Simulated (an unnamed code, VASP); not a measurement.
WSe2: VASP beside the unnamed code

```xyz
6
Lattice="3.2498 0.0000 0.0000 -1.6249 2.8144 0.0000 0.0000 0.0000 12.8227" Properties=species:S:1:pos:R:3 pbc="T T T"
W     1.6249    0.9381    9.6170
W     0.0000    1.8763    3.2057
Se    0.0000    1.8763   11.2838
Se    1.6249    0.9381    4.8725
Se    0.0000    1.8763    7.9502
Se    1.6249    0.9381    1.5389
```

Alike in both runs: functional LDA; k mesh 9 × 9 × 2; occupations gaussian, width 0.02 eV; no spin polarisation.

The unnamed code relaxed the structure, and its values are those at the end. VASP's run is a single point on that final structure, the one shown.

|  | VASP | unnamed code |
| --- | --- | --- |
| version | VASP 6.6.1 | unnamed code |
| potentials or method | VASP PAW LDA potentials, release 64 (W_sv, Se) | scalar-relativistic, plane waves, PAW |
| plane-wave cutoff (eV) | 520 | 600 |
| valence electrons in the cell | 52 | 92 |

VASP gave:

| Item | Value |
| --- | --- |
| gap on the k mesh at the Fermi level (eV) | 0.98 |
| least direct gap on the mesh (eV) | 1.62 |
| pressure (GPa) | 0.8 |
| rms of the force components (eV/Å) | 0.049 |

Problem. What did the unnamed code give for the same quantities?

Solution. gap on the k mesh at the Fermi level (eV): 0.99; least direct gap on the mesh (eV): 1.62; pressure (GPa): 0.0; rms of the force components (eV/Å): 0.000.

The unnamed code warns that its potentials were made for another functional, while VASP's fit it. LDA's correlation is that of Perdew and Zunger in VASP and of Perdew and Wang (1992) in the unnamed code. VASP's potentials hold 52 valence electrons a cell and the unnamed code's 92, so a difference there can come from the potentials and not from the codes.

Spin-orbit coupling is off throughout.

How long it took:

- unnamed code: 20 s of wall time on 4 threads of an Intel Xeon Platinum 8259CL (Skylake/Cascade Lake), started by `dft run input.yaml --threads 4 --pin off --max-ram 12288MiB --backend cpu --events-out ev --progress --plain --runs-dir out`.

Each time is that of a single run on a host shared with other jobs, which can slow it. The unnamed code's time covers its whole relaxation, of 2 steps. The unnamed code was a development build. These times show the scale of the cost.
